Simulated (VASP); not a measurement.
Input of a VASP 6.6.1 run:

Contents of INCAR:

```
SYSTEM = Zr27H2SO54
PREC     = Accurate       ! precision mode
ENCUT    = 520            ! plane-wave cutoff, eV
EDIFF    = 1E-6           ! SCF threshold, eV
ISMEAR   = 0              ! smearing method
SIGMA    = 0.03           ! smearing width, eV
LREAL    = Auto         
LASPH    = .True.         ! aspherical terms in the spheres
NELM     = 120            ! most SCF steps
ALGO     = Normal         ! electronic algorithm
ISIF     = 2              ! what is computed and relaxed
LWAVE    = .False.        ! write WAVECAR
LCHARG   = .False.        ! write CHGCAR
NBANDS   = 376            ! bands
GGA_COMPAT= .False.      
NELMDL   = -8           
NCORE    = 4
```

File KPOINTS:

```
regular mesh
0
Gamma
  1 1 1
  0 0 0
```

File POSCAR:

```
Zr27H2SO54
1.0
   10.7975205487      0.0000000000      0.0000000000
    5.3987602744      9.3509270931      0.0000000000
    0.0000000000      0.0000000000     22.8467821754
Zr O S H
27 54 1 2
Direct
    0.1111111100      0.1111111100      0.1415813500
    0.4444444400      0.1111111100      0.1415813500
    0.7777777800      0.1111111100      0.1415813500
    0.1111111100      0.4444444400      0.1415813500
    0.4444444400      0.4444444400      0.1415813500
    0.7777777800      0.4444444400      0.1415813500
    0.1111111100      0.7777777800      0.1415813500
    0.4444444400      0.7777777800      0.1415813500
    0.7777777800      0.7777777800      0.1415813500
    0.8874932100      0.2231719100      0.2684929800
    0.2221769500      0.2221873500      0.2684059900
    0.5559456700      0.2228519300      0.2682639900
    0.8887400500      0.5554011700      0.2680878200
    0.2226777100      0.5553175600      0.2681120800
    0.5566391600      0.5535702400      0.2689170300
    0.8885286300      0.8896059600      0.2681456900
    0.2226022400      0.8889350700      0.2682656600
    0.5553575000      0.8887162300      0.2682791700
    0.0014032400     -0.0012253300      0.3963310100
    0.3338032200     -0.0001882500      0.3933787600
    0.6671360300     -0.0022905000      0.3963283800
   -0.0001885400      0.3356750500      0.3966124000
    0.3305210400      0.3353702200      0.3964947500
    0.6675583200      0.3277938000      0.3969104300
   -0.0003254600      0.6681482200      0.3925528100
    0.3333365200      0.6658353500      0.3966438100
    0.6685691200      0.6650310900      0.3967465300
    0.1060499400      0.1132680800      0.4302569200
    0.4469126500      0.1128901300      0.4302529500
    0.7842228800      0.0975570800      0.4310916600
    0.1136068900      0.4398526400      0.4307193200
    0.4250281800      0.4525764900      0.4318623900
    0.7903452600      0.4546472000      0.4326202100
    0.1132129500      0.7806103600      0.4306089800
    0.4466798100      0.7729765700      0.4297608300
    0.7731863300      0.7807032300      0.4307027200
    0.8888888900      0.2222222200      0.1737381000
    0.2222222200      0.2222222200      0.1737381000
    0.5555555600      0.2222222200      0.1737381000
    0.8888888900      0.5555555600      0.1737381000
    0.2222222200      0.5555555600      0.1737381000
    0.5555555600      0.5555555600      0.1737381000
    0.8888888900      0.8888888900      0.1737381000
    0.2222222200      0.8888888900      0.1737381000
    0.5555555600      0.8888888900      0.1737381000
   -0.0017831700      0.0031162800      0.3021582100
    0.3335423900     -0.0001559000      0.2998201700
    0.6656220500      0.0024906700      0.3020137800
   -0.0013650500      0.3324344100      0.3019478200
    0.3354088700      0.3324760300      0.3019180700
    0.6666791700      0.3324297900      0.2978854900
   -0.0002457400      0.6677194700      0.2974824600
    0.3370701800      0.6645673200      0.3024346800
    0.6652433800      0.6647034700      0.3022845900
    0.1110317500      0.1109900500      0.2358247700
    0.4445637700      0.1110101400      0.2357741600
    0.7786520200      0.1093231400      0.2352944200
    0.1121342900      0.4424068300      0.2361864300
    0.4426180400      0.4453186200      0.2354085700
    0.7786542400      0.4452717100      0.2354788700
    0.1127439800      0.7791331900      0.2362625300
    0.4445653500      0.7774152700      0.2358123100
    0.7751575100      0.7789539700      0.2361958000
    0.8790013400      0.2284159000      0.3652674700
    0.2240430700      0.2183985300      0.3629607700
    0.5590969800      0.2270584300      0.3649899700
    0.8929886000      0.5599046300      0.3616034100
    0.2144529500      0.5595354800      0.3617980800
    0.5621115000      0.5436575700      0.3660930000
    0.8920229700      0.8827094300      0.3621954600
    0.2236590100      0.8906073900      0.3629084100
    0.5524989200      0.8904333600      0.3629285000
    0.0000000000      0.0000000000      0.1094246000
    0.3333333300      0.0000000000      0.1094246000
    0.6666666700      0.0000000000      0.1094246000
    0.0000000000      0.3333333300      0.1094246000
    0.3333333300      0.3333333300      0.1094246000
    0.6666666700      0.3333333300      0.1094246000
    0.0000000000      0.6666666700      0.1094246000
    0.3333333300      0.6666666700      0.1094246000
    0.6666666700      0.6666666700      0.1094246000
    0.6528140400      0.3665756600      0.5199847500
    0.7909671000      0.2749900600      0.5341400900
    0.6119588900      0.2717787200      0.5363794400
```

Potentials or basis: VASP PAW LDA potentials, release 64 (Zr_sv, O, S, H).

Launch:

```sh
$ cat potpaw_LDA.64/Zr_sv/POTCAR potpaw_LDA.64/O/POTCAR potpaw_LDA.64/S/POTCAR potpaw_LDA.64/H/POTCAR > POTCAR
$ mpirun -np 4 vasp_gam > vasp.out
```

(1) Predict the band gap on the k mesh.

(2) Estimate the largest force.

## Answers

(1) 3.49 eV.

(2) 0.784 eV/Å.

Caveat: the k points lie up to 0.67 Å⁻¹ apart; there is no dipole correction, which matters where the two faces differ.

Timing: the LDA single point behind this (84 atoms in its input) needed 7.5 min on 4 MPI ranks of Intel Xeon Platinum 8488C (Sapphire Rapids). The host was shared with other jobs, which can slow a run.
